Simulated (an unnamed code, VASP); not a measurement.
# Two plane-wave programs on InP

```xyz
2
Lattice="0.0081 3.0806 2.9530 2.9157 0.0871 2.8741 2.9404 3.0264 0.0623" Properties=species:S:1:pos:R:3 pbc="T T T"
In    3.0476    6.0867    3.0939
P     1.6329    1.5468    1.4441
```

Alike in both runs: task single point; functional LDA; k mesh 4 × 4 × 4; no spin polarisation.

|  | VASP | unnamed code |
| --- | --- | --- |
| version | VASP 6.6.1 | unnamed code |
| potentials or method | VASP PAW LDA potentials, release 64 (In_d, P), cutoff 520 eV | plane waves, PAW |
| occupations | gaussian, width 0.01 eV | fixed |
| valence electrons in the cell | 18 | 18 |

```tsv
	VASP	unnamed code	unnamed code less VASP
pressure (GPa)	-0.7	-0.7	0.00
traceless stress, the component that is largest in VASP (GPa)	-4.64	-4.63	+0.006
rms of the force components (eV/Å)	0.729	0.733	+0.0037
```

LDA's correlation is that of Perdew and Zunger in VASP and of Perdew and Wang (1992) in the unnamed code. Atom by atom the forces differ by 0.004 eV/Å (rms over components). The unnamed code's warnings: stress scf threshold loose.

The k mesh is coarse, so the values compare programs but aren't converged.
